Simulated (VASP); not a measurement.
# NaH (F-43m) in VASP: settings compared

Aim: see how the results for NaH move with the level of theory and the settings. Levels: PBE, PBEsol, r2SCAN. Tasks: single point.

All numbers are computed with VASP 6.6.1; they aren't measurements. Logs are shortened: lines on timing, memory, paths and dates and some standing lists are left out, and cuts for length are marked.

## 1. The cell of the first run

Symmetry: F-43m, No. 216, cubic system. The conventional cell has a = 5.194 Å, b = 5.194 Å, c = 5.194 Å, α = 90.00°, β = 90.00°, γ = 90.00°. Na (site symmetry -43m) has 4 H at 2.25 Å within 3.0 Å. Within 3.0 Å of H (site symmetry -43m) lie 4 Na at 2.25 Å.

## 2. Single point, PBE

Contents of INCAR:

```
SYSTEM = NaH
ALGO = Normal ; EDIFF = 1E-6
ENCUT = 500 ; GGA = PE
GGA_COMPAT = .FALSE. ; ISIF = 2
ISMEAR = 0 ; LASPH = .TRUE.
LCHARG = .FALSE. ; LREAL = .FALSE.
LWAVE = .FALSE. ; NBANDS = 11
NELM = 120 ; PREC = Accurate
SIGMA = 0.01
```

Contents of KPOINTS:

```
k-points
0
G
  4 4 4
  0 0 0
```

Contents of POSCAR:

```
NaH
1.0
    0.0000000000      2.5969210614      2.5969210614
    2.5969210614      0.0000000000      2.5969210614
    2.5969210614      2.5969210614      0.0000000000
Na H
1 1
Direct
    0.0000000000      0.0000000000      0.0000000000
    0.2500000000      0.2500000000      0.2500000000
```

Potentials or basis: VASP PAW PBE potentials, release 64 (Na_pv, H).

On the command line:

```bash
$ cat potpaw_PBE.64/Na_pv/POTCAR potpaw_PBE.64/H/POTCAR > POTCAR
$ mpirun -np 1 vasp_std > vasp.out
```

OUTCAR:

```text
SYSTEM = NaH
   EDIFF = 1E-6
   ENCUT = 500
   GGA = PE
   ISIF = 2
   ISMEAR = 0
   LASPH = .TRUE.
   LREAL = .FALSE.
   NELM = 120
   PREC = Accurate

 ion  position               nearest neighbor table
   1  0.000  0.000  0.000-
   2  0.250  0.250  0.250-

  LATTYP: Found a face centered cubic cell.
 ALAT       =     5.1938421228

  Lattice vectors:

 A1 = (   0.0000000000,   2.5969210614,   2.5969210614)
 A2 = (   2.5969210614,   0.0000000000,   2.5969210614)
 A3 = (   2.5969210614,   2.5969210614,   0.0000000000)

Analysis of symmetry for initial positions (statically):
=====================================================================
 Subroutine PRICEL returns:
 Original cell was already a primitive cell.

 Routine SETGRP: Setting up the symmetry group for a
 face centered cubic supercell.

 Subroutine GETGRP returns: Found 24 space group operations
 (whereof 24 operations were pure point group operations)
 out of a pool of 48 trial point group operations.

The static configuration has the point symmetry T_d .

Analysis of symmetry for dynamics (positions and initial velocities):
=====================================================================
 Subroutine PRICEL returns:
 Original cell was already a primitive cell.

 Routine SETGRP: Setting up the symmetry group for a
 face centered cubic supercell.

 Subroutine GETGRP returns: Found 24 space group operations
 (whereof 24 operations were pure point group operations)
 out of a pool of 48 trial point group operations.

The dynamic configuration has the point symmetry T_d .

 Subroutine INISYM returns: Found 24 space group operations
 (whereof 24 operations are pure point group operations),
 and found     1 'primitive' translations

----------------------------------------------------------------------------------------

                                     Primitive cell

  volume of cell :      35.0273

  direct lattice vectors                    reciprocal lattice vectors
     0.000000000  2.596921061  2.596921061    -0.192535694  0.192535694  0.192535694
     2.596921061  0.000000000  2.596921061     0.192535694 -0.192535694  0.192535694
     2.596921061  2.596921061  0.000000000     0.192535694  0.192535694 -0.192535694

  length of vectors
     3.672600985  3.672600985  3.672600985     0.333481605  0.333481605  0.333481605

  position of ions in fractional coordinates (direct lattice)
     0.000000000  0.000000000  0.000000000
     0.250000000  0.250000000  0.250000000

  ion indices of the primitive-cell ions
   primitive index   ion index
                 1           1
                 2           2

----------------------------------------------------------------------------------------

 KPOINTS: k-points

Automatic generation of k-mesh.
 Grid dimensions read from file:
 generate k-points for:    4    4    4

 Generating k-lattice:

  Cartesian coordinates                     Fractional coordinates (reciprocal lattice)
    -0.048133924  0.048133924  0.048133924     0.250000000  0.000000000  0.000000000
     0.048133924 -0.048133924  0.048133924     0.000000000  0.250000000  0.000000000
     0.048133924  0.048133924 -0.048133924     0.000000000  0.000000000  0.250000000

  Length of vectors
     0.083370401  0.083370401  0.083370401

  Shift w.r.t. Gamma in fractional coordinates (k-lattice)
     0.000000000  0.000000000  0.000000000

 Subroutine IBZKPT returns following result:
 ===========================================

 Found      8 irreducible k-points:

 Following reciprocal coordinates:
            Coordinates               Weight
  0.000000  0.000000  0.000000      1.000000
  0.250000  0.000000  0.000000      8.000000
  0.500000  0.000000  0.000000      4.000000
  0.250000  0.250000  0.000000      6.000000
  0.500000  0.250000  0.000000     24.000000
 -0.250000  0.250000  0.000000     12.000000
  0.500000  0.500000  0.000000      3.000000
 -0.250000  0.500000  0.250000      6.000000
   k-points           NKPTS =      8   k-points in BZ     NKDIM =      8   number of bands    NBANDS=     11
   number of dos      NEDOS =    301   number of ions     NIONS =      2
   total plane-waves  NPLWV =  21952
   dimension x,y,z NGX =    28 NGY =   28 NGZ =   28
   dimension x,y,z NGXF=    56 NGYF=   56 NGZF=   56
   ions per type =               1   1
   NGX,Y,Z   is equivalent  to a cutoff of  12.67, 12.67, 12.67 a.u.
   NGXF,Y,Z  is equivalent  to a cutoff of  25.35, 25.35, 25.35 a.u.
 SYSTEM =  NaH
   PREC   = accura    normal or accurate (medium, high low for compatibility)
   ISTART =      0    job   : 0-new  1-cont  2-samecut
   ICHARG =      2    charge: 1-file 2-atom 10-const
   ISPIN  =      1    spin polarized calculation?
   LNONCOLLINEAR =      F non collinear calculations
   LSORBIT =      F    spin-orbit coupling
   LASPH  =      T    aspherical Exc in radial PAW
   ENCUT  =  500.0 eV  36.75 Ry    6.06 a.u.   6.70  6.70  6.70*2*pi/ulx,y,z
   NELM   =    120;   NELMIN=  2; NELMDL= -5     # of ELM steps
   EDIFF  = 0.1E-05   stopping-criterion for ELM
   LREAL  =      F    real-space projection
   EDIFFG = 0.1E-04   stopping-criterion for IOM
   NSW    =      0    number of steps for IOM
   IBRION =     -1    ionic relax: 0-MD 1-quasi-New 2-CG
   NFREE  =      0    steps in history (QN), initial steepest desc. (CG)
   ISIF   =      2    stress and relaxation
   ISYM   =      2    0-nonsym 1-usesym 2-fastsym
   POTIM  = 0.5000    time-step for ionic-motion
   TEBEG  =    0.0;   TEEND  =   0.0 temperature during run
   PSTRESS=    0.0 pullay stress
   NELECT =       8.0000    total number of electrons
   NUPDOWN=      -1.0000    fix difference up-down
   EMIN   =  10.00;   EMAX   =-10.00  energy-range for DOS
   EFERMI =   0.00;   METHOD = LEGACY
   ISMEAR =     0;   SIGMA  =   0.01  broadening in eV -4-tet -1-fermi 0-gaus
   EFERMI_NEDOS =   21; number of points for ismear=-14 and -15
   IALGO  =     38    algorithm
   IMIX   =      4    mixing-type and parameters
     AMIX     =   0.40;   BMIX     =  1.00
     AMIX_MAG =   1.60;   BMIX_MAG =  1.00
  volume/ion in A,a.u.               =      17.51       118.19
  Fermi-wavevector in a.u.,A,eV,Ry     =   1.000697  1.891044 13.624808  1.001395
  Thomas-Fermi vector in A             =   2.133071
   LORBIT       =      0    0 simple, 1 ext, 2 COOP (PROOUT), +10 PAW based schemes
   GGA     = PE    functional components
   LHFCALC =     F    Hartree Fock is set to
   AEXX    =    0.0000 exact exchange contribution
   IVDW    =     0    specifies the selected vdW correction
   LEPSILON=     F    determine dielectric tensor
   LRPA    =     F    only Hartree local field effects (RPA)
 non-spin polarized calculation
 Gauss-broadening in eV      SIGMA  =   0.01
  energy-cutoff  :      500.00
  volume of cell :       35.03
 maximum number of plane-waves:       896
 NGX is ok and might be reduce to    28

 number of electron       8.0000009 magnetization

 Free energy of the ion-electron system (eV)
  ---------------------------------------------------
  ext. energy  EPLUGINS =         0.00000000
  ---------------------------------------------------
  free energy    TOTEN  =        -4.98940444 eV

  energy without entropy =       -4.98940444  energy(sigma->0) =       -4.98940444

 E-fermi :  -1.7995     XC(G=0):  -6.8760

 val. band max:       -1.8882273955   @ k =  -0.2500   0.5000   0.2500
 cond. band min:       1.7225603342   @ k =   0.5000   0.0000   0.0000
 fundamental gap:      3.6107877298
 Fermi energy:        -1.7995052546

 k-point     1 :       0.0000    0.0000    0.0000
  band No.  band energies     occupation
      1     -23.8797      2.00000
      2     -23.8797      2.00000
      3     -23.8797      2.00000
      4      -4.7277      2.00000
      5       6.3312      0.00000
      6      11.4487      0.00000
      7      11.4487      0.00000
      8      11.4487      0.00000
      9      14.1199      0.00000
     10      14.1199      0.00000
     11      14.1199      0.00000

 k-point     2 :       0.2500    0.0000    0.0000
  band No.  band energies     occupation
      1     -23.9036      2.00000
      2     -23.8829      2.00000
      3     -23.8829      2.00000
      4      -3.8987      2.00000
      5       4.1044      0.00000
      6       9.5953      0.00000
      7      10.8486      0.00000
      8      10.8486      0.00000
      9      13.8173      0.00000
     10      13.8173      0.00000
     11      14.9283      0.00000

 k-point     3 :       0.5000    0.0000    0.0000
  band No.  band energies     occupation
      1     -23.9272      2.00000
      2     -23.8860      2.00000
      3     -23.8860      2.00000
      4      -2.5942      2.00000
      5       1.7226      0.00000
      6       8.7845      0.00000
      7      10.7085      0.00000
      8      10.7085      0.00000
      9      12.3070      0.00000
     10      12.3070      0.00000
     11      13.7987      0.00000

 k-point     4 :       0.2500    0.2500    0.0000
  band No.  band energies     occupation
      1     -23.9032      2.00000
      2     -23.8880      2.00000
      3     -23.8880      2.00000
      4      -3.6301      2.00000
      5       4.3708      0.00000
      6       8.9762      0.00000
      7       8.9762      0.00000
      8       9.3759      0.00000
      9      11.9834      0.00000
     10      15.2388      0.00000
     11      18.3255      0.00000

 k-point     5 :       0.5000    0.2500    0.0000
  band No.  band energies     occupation
      1     -23.9194      2.00000
      2     -23.8981      2.00000
      3     -23.8911      2.00000
      4      -2.3562      2.00000
      5       2.8035      0.00000
      6       5.8455      0.00000
      7       8.7136      0.00000
      8       8.8208      0.00000
      9      14.2965      0.00000
     10      15.4423      0.00000
     11      16.1844      0.00000

 k-point     6 :      -0.2500    0.2500    0.0000
  band No.  band energies     occupation
      1     -23.9138      2.00000
      2     -23.8992      2.00000
      3     -23.8860      2.00000
      4      -2.7962      2.00000
      5       3.0589      0.00000
      6       5.9728      0.00000
      7      10.0540      0.00000
      8      10.1564      0.00000
      9      13.8353      0.00000
     10      14.4342      0.00000
     11      16.3277      0.00000

 k-point     7 :       0.5000    0.5000    0.0000
  band No.  band energies     occupation
      1     -23.9255      2.00000
      2     -23.8962      2.00000
      3     -23.8962      2.00000
      4      -1.9697      2.00000
      5       3.1480      0.00000
      6       5.5634      0.00000
      7       7.8581      0.00000
      8       7.8581      0.00000
      9      10.4554      0.00000
     10      18.9895      0.00000
     11      21.4940      0.00000

 k-point     8 :      -0.2500    0.5000    0.2500
  band No.  band energies     occupation
      1     -23.9133      2.00000
      2     -23.9084      2.00000
      3     -23.8966      2.00000
      4      -1.8882      2.00000
      5       3.9999      0.00000
      6       4.2060      0.00000
      7       5.4030      0.00000
      8      12.2241      0.00000
      9      13.3707      0.00000
     10      15.2161      0.00000
     11      16.1563      0.00000

------------------------ aborting loop because EDIFF is reached ----------------------------------------

  FORCE on cell =-STRESS in cart. coord.  units (eV):
  Direction    XX          YY          ZZ          XY          YZ          ZX
  --------------------------------------------------------------------------------------
  -------------------------------------------------------------------------------------
  Total        0.0423455      0.0423455      0.0423455      0.0000000     -0.0000000     -0.0000000
  in kB        1.9369178      1.9369178      1.9369178      0.0000000     -0.0000000     -0.0000000
  external PRESSURE =       1.9369178 kB  Pullay stress =       0.0000000 kB

 VOLUME and BASIS-vectors are now :
 -----------------------------------------------------------------------------
  energy-cutoff  :      500.00
  volume of cell :       35.03
      direct lattice vectors                 reciprocal lattice vectors
     0.000000000  2.596921061  2.596921061    -0.192535694  0.192535694  0.192535694
     2.596921061  0.000000000  2.596921061     0.192535694 -0.192535694  0.192535694
     2.596921061  2.596921061  0.000000000     0.192535694  0.192535694 -0.192535694

 POSITION                                       TOTAL-FORCE (eV/Angst)
 -----------------------------------------------------------------------------------
      0.00000      0.00000      0.00000        -0.000000     -0.000000      0.000000
      1.29846      1.29846      1.29846         0.000000      0.000000     -0.000000
 -----------------------------------------------------------------------------------
    total drift:                                0.000000      0.000000      0.000000

  FREE ENERGIE OF THE ION-ELECTRON SYSTEM (eV)
  ---------------------------------------------------
  free  energy   TOTEN  =        -4.9894044367 eV

  energy  without entropy=       -4.9894044367  energy(sigma->0) =       -4.98940444
```

Wall time 7.3 s (1 thread of Intel Xeon 8259CL, shared host); peak memory 0.14 GiB.

Results:

| Property | Result |
| --- | --- |
| Free energy | -4.9894 eV |
| Pressure | 0.2 GPa |
| Band gap on the k mesh | 3.61 eV (least direct gap 4.32 eV) |

Caveat: the k points lie up to 0.52 Å⁻¹ apart; the structure was generated, so it needn't be the stable form of NaH.

## 3. Single point, PBEsol

Contents of INCAR:

```
SYSTEM = NaH
  PREC = Accurate
  ENCUT = 500
  EDIFF = 1E-6
  ISMEAR = 0
  SIGMA = 0.01
  LREAL = .FALSE.
  LASPH = .TRUE.
  NELM = 120
  ALGO = Normal
  ISIF = 2
  LWAVE = .FALSE.
  LCHARG = .FALSE.
  GGA = PS
  NBANDS = 11
  GGA_COMPAT = .FALSE.
```

Contents of KPOINTS:

```
regular mesh
0
G
  6 6 6
  0 0 0
```

POSCAR is that of step 2.

Potentials or basis: VASP PAW PBE potentials, release 64 (Na_pv, H).

On the command line:

```bash
$ cat potpaw_PBE.64/Na_pv/POTCAR potpaw_PBE.64/H/POTCAR > POTCAR
$ mpirun -np 1 vasp_std > vasp.out
```

Wall time 11 s (1 thread of Intel Xeon 8259CL, shared host); peak memory 0.15 GiB.

The run converged. Its results:

| Property | Result |
| --- | --- |
| Free energy | -4.9561 eV |
| Pressure | -0.2 GPa |
| Band gap on the k mesh | 3.42 eV (least direct gap 4.13 eV) |

Levels at points of the mesh, in eV from the valence-band top:
```
           k point  band 1  band 2  band 3  band 4  band 5  band 6  band 7  band 8
(0.00, 0.00, 0.00)  -21.88  -21.88  -21.88   -2.91    8.16   13.22   13.22   13.22
(0.50, 0.00, 0.00)  -21.93  -21.89  -21.89   -0.71    3.42   10.57   12.47   12.47
(0.50, 0.50, 0.00)  -21.93  -21.90  -21.90   -0.07    4.87    7.24    9.60    9.60
```

Caveat: the structure was generated, so it needn't be the stable form of NaH; the PAW data sets were made with another functional, which shifts forces and pressure a little.

## 4. Single point, r2SCAN

POSCAR is that of step 3.

Contents of INCAR.step1:

```
PREC = Accurate ; ENCUT = 550
ISMEAR = 0 ; SIGMA = 0.01
LREAL = False ; LASPH = True
NELM = 120 ; NBANDS = 11
GGA = PE ; ALGO = Normal
EDIFF = 1E-5 ; LWAVE = True
LCHARG = False ; GGA_COMPAT = False
```

Contents of INCAR.step2:

```
PREC = Accurate ; ENCUT = 550
EDIFF = 1E-6 ; ISMEAR = 0
SIGMA = 0.01 ; LREAL = False
LASPH = True ; NELM = 120
ALGO = Normal ; ISIF = 2
LWAVE = False ; LCHARG = False
METAGGA = R2SCAN ; LMIXTAU = True
NBANDS = 11 ; ISTART = 1
GGA_COMPAT = False
```

Contents of KPOINTS:

```
Automatic mesh
0
Gamma
  5 5 5
```

On the command line:

```bash
$ cat potpaw_PBE.64/Na_pv/POTCAR potpaw_PBE.64/H/POTCAR > POTCAR
$ cp INCAR.step1 INCAR
$ mpirun -np 1 vasp_std > vasp.out
$ cp INCAR.step2 INCAR
$ mpirun -np 1 vasp_std > vasp.out
```

Run time: 34 s. Hardware: 1 thread of Intel Xeon 8259CL, shared host; peak memory 0.15 GiB.

It converged, with:

- Free energy: -7.4605 eV
- Pressure: -0.1 GPa
- Band gap on the k mesh: 4.61 eV (least direct gap 5.12 eV)

Levels at points of the mesh, in eV from the valence-band top:
| k point | band 2 | band 3 | band 4 | band 5 | band 6 | band 7 |
| --- | --- | --- | --- | --- | --- | --- |
| (0.00, 0.00, 0.00) | -22.72 | -22.72 | -2.74 | 8.90 | 13.87 | 13.87 |

Caveat: the structure was generated, so it needn't be the stable form of NaH; the PAW data sets were made with another functional, which shifts forces and pressure a little; an odd mesh through Γ misses points on the zone boundary, where band edges can lie.

## 5. Overview

| level | k mesh | cutoff (eV) | gap on the mesh (eV) | pressure (GPa) |
| --- | --- | --- | --- | --- |
| PBE | 4 × 4 × 4 | 500 | 3.61 | 0.2 |
| PBEsol | 6 × 6 × 6 | 500 | 3.42 | -0.2 |
| r2SCAN | 5 × 5 × 5 | 550 | 4.61 | -0.1 |

Alike in all rows: task single point; potentials or basis VASP PAW PBE potentials, release 64 (Na_pv, H); no spin polarisation; cell as given; smearing gaussian 0.01 eV.

Caveats: some runs use coarse meshes; the structure was generated, so it needn't be the stable form of NaH; the PAW data sets were made with another functional, which shifts forces and pressure a little (at least some runs); an odd mesh through Γ misses points on the zone boundary, where band edges can lie (at least some runs).

Absolute energies hang on the potentials; compare differences alone.
